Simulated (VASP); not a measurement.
# TiNi (P4/mmm) in VASP: notebook, part 2 of 2

VASP 6.6.1. The steps go on from the part before.

### 3 Single point, PBEsol (uniaxial strain along c: +4.5 %, then relaxed in part)

INCAR

```
SYSTEM = TiNi
ALGO = All
EDIFF = 1E-6
ENCUT = 550
GGA = PS
GGA_COMPAT = .False.
ISEARCH = 1
ISIF = 2
ISMEAR = 0
KPAR = 4
LASPH = .True.
LCHARG = .False.
LREAL = .False.
LWAVE = .False.
NBANDS = 18
NELM = 300
PREC = Accurate
SIGMA = 0.1
```

KPOINTS

```
k-points
0
Gamma
  18 18 18
  0 0 0
```

POSCAR

```
TiNi
1.0
    2.9094256666      0.0000000000      0.0000000000
    0.0000000000      2.9094256666      0.0000000000
    0.0000000000      0.0000000000      3.1045602025
Ti Ni
1 1
Direct
    0.5000000000      0.5000000000      0.5000000000
    0.0000000000      0.0000000000      0.0000000000
```

Potentials or basis: VASP PAW PBE potentials, release 64 (Ti_sv, Ni).

On the command line:

```sh
cat potpaw_PBE.64/Ti_sv/POTCAR potpaw_PBE.64/Ni/POTCAR > POTCAR
mpirun -np 4 vasp_std > vasp.out
```

OUTCAR:

```text
SYSTEM = TiNi
   EDIFF = 1E-6
   ENCUT = 550
   GGA = PS
   ISIF = 2
   ISMEAR = 0
   LASPH = .True.
   LREAL = .False.
   NELM = 300
   PREC = Accurate

 ion  position               nearest neighbor table
   1  0.500  0.500  0.500-   2 2.58   2 2.58   2 2.58   2 2.58   2 2.58   2 2.58   2 2.58   2 2.58

   2  0.000  0.000  0.000-   1 2.58   1 2.58   1 2.58   1 2.58   1 2.58   1 2.58   1 2.58   1 2.58

  LATTYP: Found a simple tetragonal cell.
 ALAT       =     2.9094256666
 C/A-ratio  =     1.0670697788

  Lattice vectors:

 A1 = (   2.9094256666,   0.0000000000,   0.0000000000)
[... 675 lines left out ...]
      6       6.3242      2.00000
[... 10 lines left out ...]
     17      21.1743      0.00000
     18      21.4830      0.00000

 [... further k-points ...]
[... 5 lines left out ...]
  --------------------------------------------------------------------------------------
  -------------------------------------------------------------------------------------
  Total       -0.0281321     -0.0281321     -0.3319201      0.0000000      0.0000000      0.0000000
  in kB       -1.7151365     -1.7151365    -20.2362234      0.0000000      0.0000000      0.0000000
  external PRESSURE =      -7.8888321 kB  Pullay stress =       0.0000000 kB

 VOLUME and BASIS-vectors are now :
 -----------------------------------------------------------------------------
  energy-cutoff  :      550.00
  volume of cell :       26.28
      direct lattice vectors                 reciprocal lattice vectors
     2.909425667  0.000000000  0.000000000     0.343710448  0.000000000  0.000000000
     0.000000000  2.909425667  0.000000000     0.000000000  0.343710448  0.000000000
     0.000000000  0.000000000  3.104560203     0.000000000  0.000000000  0.322106815

 POSITION                                       TOTAL-FORCE (eV/Angst)
 -----------------------------------------------------------------------------------
      1.45471      1.45471      1.55228         0.000000      0.000000      0.000000
      0.00000      0.00000      0.00000         0.000000      0.000000      0.000000
 -----------------------------------------------------------------------------------
    total drift:                                0.000000      0.000000     -0.000000

  FREE ENERGIE OF THE ION-ELECTRON SYSTEM (eV)
  ---------------------------------------------------
  free  energy   TOTEN  =       -15.2048414167 eV

  energy  without entropy=      -15.1919198501  energy(sigma->0) =      -15.19838063
```

OSZICAR:

```text
N       E                     dE             d eps       ncg     rms           ort
DAV:   1     0.173356533928E+03    0.17336E+03   -0.12260E+04  9900   0.186E+03
DAV:   2    -0.309479552020E+01   -0.17645E+03   -0.17171E+03  9900   0.367E+02
DAV:   3    -0.172207510033E+02   -0.14126E+02   -0.13911E+02  9900   0.996E+01
DAV:   4    -0.178058953363E+02   -0.58514E+00   -0.57982E+00  9900   0.167E+01
DAV:   5    -0.178247392163E+02   -0.18844E-01   -0.18838E-01  9900   0.297E+00
SDA:   6    -0.102879103282E+02    0.75368E+01   -0.18838E-01  9900   0.409E+02   0.000E+00
CGA:   7    -0.138010693743E+02   -0.35132E+01   -0.36322E+01  9900   0.655E+01  -0.941E+00
CGA:   8    -0.146653105126E+02   -0.86424E+00   -0.80420E+00  9900   0.131E+01   0.328E-01
CGA:   9    -0.150583866560E+02   -0.39308E+00   -0.40459E+00  9900   0.458E+00  -0.836E-01
CGA:  10    -0.151690915613E+02   -0.11070E+00   -0.11073E+00  9900   0.136E+00   0.873E-04
CGA:  11    -0.151918247545E+02   -0.22733E-01   -0.22791E-01  9900   0.691E-01   0.216E-03
CGA:  12    -0.151997386065E+02   -0.79139E-02   -0.78699E-02  9900   0.168E-01   0.728E-05
[... 8 lines left out ...]
CGA:  21    -0.152048405432E+02   -0.25543E-05   -0.25516E-05  9900   0.328E-05   0.880E-07
CGA:  22    -0.152048414167E+02   -0.87342E-06   -0.85452E-06  9900   0.262E-05   0.306E-06
   1 F= -.15204841E+02 E0= -.15198381E+02  d E =-.129216E-01
```

stdout:

```text
POSCAR found type information on POSCAR TiNi
 POSCAR found :  2 types and       2 ions
 scaLAPACK will be used
 -----------------------------------------------------------------------------
|                                                                             |
|                                                                             |
[... 41 lines left out ...]
 gam= 0.504 trial= 0.387  step=  0.4645 mean=  0.3866
 gam= 0.294 g(H,U,f)=  0.306E-05 0.214E-06 0.556E-08 ort(H,U,f) = 0.102E-06-0.213E-07 0.706E-08
 gam= 0.294 trial= 0.394  step=  0.5177 mean=  0.3944
 gam= 0.800 g(H,U,f)=  0.123E-05 0.128E-05 0.104E-06 ort(H,U,f) = 0.500E-06-0.178E-06-0.160E-07
 gam= 0.800 trial= 0.407  step=  0.2641 mean=  0.4068
 final diagonalization occupied
```

It took 85 s on 4 MPI ranks of Intel Xeon Platinum 8259CL at 2.50GHz (Skylake/Cascade Lake), shared host; peak memory 0.62 GiB.

What came out:

* Free energy: -15.2048 eV
* Pressure: -0.8 GPa
* Band gap on the k mesh: zero (bands 11 and 12 overlap by 2.04 eV)

Levels at points of the mesh, in eV from the Fermi level:
| k point | band 9 | band 10 | band 11 | band 12 | band 13 | band 14 |
| --- | --- | --- | --- | --- | --- | --- |
| (0.00, 0.00, 0.00) | -2.08 | -1.85 | 0.27 | 0.61 | 2.66 | 2.66 |
| (0.50, 0.00, 0.00) | -2.07 | -1.73 | -0.69 | -0.40 | 0.23 | 0.84 |
| (0.50, 0.50, 0.00) | -1.20 | -0.50 | 0.86 | 0.86 | 1.32 | 2.29 |
| (0.00, 0.00, 0.50) | -2.04 | -1.62 | -0.94 | -0.91 | 0.93 | 0.93 |
| (0.50, 0.00, 0.50) | -1.41 | -0.78 | 0.28 | 0.46 | 0.75 | 2.31 |
| (0.50, 0.50, 0.50) | -2.09 | -2.09 | -1.35 | -1.19 | 3.05 | 3.42 |

Caveat: the cell differs from its parent crystal (uniaxial strain along c: +4.5 %, then relaxed in part); the PAW data sets were made with another functional, which shifts forces and pressure a little. Spin polarisation is off, so any magnetic state and its effect on volume and gap are missing.

### 4 Single point, PBEsol (biaxial strain in the a-b plane: -4.5 %)

INCAR

```
PREC     = Accurate       # precision mode
ENCUT    = 550            # plane-wave cutoff, eV
EDIFF    = 1E-6           # SCF threshold, eV
ISMEAR   = 0              # smearing method
SIGMA    = 0.1            # smearing width, eV
LREAL    = F              # projectors in reciprocal space
LASPH    = T              # aspherical terms in the spheres
NELM     = 300            # most SCF steps
ALGO     = All            # electronic algorithm
ISIF     = 2              # what is computed and relaxed
LWAVE    = F              # write WAVECAR
LCHARG   = F              # write CHGCAR
GGA      = PS             # functional
NBANDS   = 18             # bands
GGA_COMPAT= F            
ISEARCH  = 1            
KPAR     = 4
```

KPOINTS

```
Automatic mesh
0
Gamma
  18 18 18
```

POSCAR

```
TiNi
1.0
    2.8371818333      0.0000000000      0.0000000000
    0.0000000000      2.8371818333      0.0000000000
    0.0000000000      0.0000000000      3.0510845475
Ti Ni
1 1
Direct
    0.5000000000      0.5000000000      0.5000000000
    0.0000000000      0.0000000000      0.0000000000
```

On the command line:

```sh
cat potpaw_PBE.64/Ti_sv/POTCAR potpaw_PBE.64/Ni/POTCAR > POTCAR
mpirun -np 4 vasp_std > vasp.out
```

Run time: 61 s. Hardware: 4 MPI ranks of Intel Xeon Platinum 8259CL at 2.50GHz (Skylake/Cascade Lake), shared host; peak memory 0.59 GiB.

The run converged. Its results:

- Free energy: -15.1442 eV
- Pressure: 12.5 GPa
- Band gap on the k mesh: zero (bands 11 and 12 overlap by 2.28 eV)

Stress tensor (GPa, compression positive):
```
12.93  0.00  0.00
 0.00 12.93  0.00
 0.00  0.00 11.56
```

Levels at points of the mesh, in eV from the Fermi level:
```csv
k point,band 8,band 9,band 10,band 11,band 12,band 13,band 14,band 15
"(0.00, 0.00, 0.00)",-2.27,-2.27,-1.99,0.26,0.68,2.91,2.91,3.04
"(0.50, 0.00, 0.00)",-2.47,-2.24,-1.88,-0.79,-0.33,0.17,0.91,2.46
"(0.50, 0.50, 0.00)",-3.35,-1.28,-0.49,1.01,1.01,1.48,2.49,2.49
"(0.00, 0.00, 0.50)",-2.20,-2.20,-1.75,-1.05,-1.01,1.02,1.02,2.71
"(0.50, 0.00, 0.50)",-2.89,-1.55,-0.81,0.32,0.57,0.78,2.52,2.75
"(0.50, 0.50, 0.50)",-2.61,-2.29,-2.29,-1.48,-1.27,3.32,3.77,6.87
```

Caveat: the cell differs from its parent crystal (biaxial strain in the a-b plane: -4.5 %); the cell stands under pressure; the PAW data sets were made with another functional, which shifts forces and pressure a little.

### 5 Summary

```tsv
cell	gap on the mesh (eV)	pressure (GPa)
a = 3.060, b = 3.060, c = 2.812 Å, 2 atoms	none	-1.2
a = 2.909, b = 2.909, c = 3.105 Å, 2 atoms	none	-0.8
a = 2.837, b = 2.837, c = 3.051 Å, 2 atoms	none	12.5
```

Alike in all rows: task single point; level PBEsol; potentials or basis VASP PAW PBE potentials, release 64 (Ti_sv, Ni); no spin polarisation; k mesh 18 × 18 × 18; cutoff (eV) 550; smearing gaussian 0.1 eV.

Caveats: the PAW data sets were made with another functional, which shifts forces and pressure a little; the cell stands under pressure (at least some runs).

Total energies depend on the potentials used, so only differences within one code and one set of settings carry meaning.
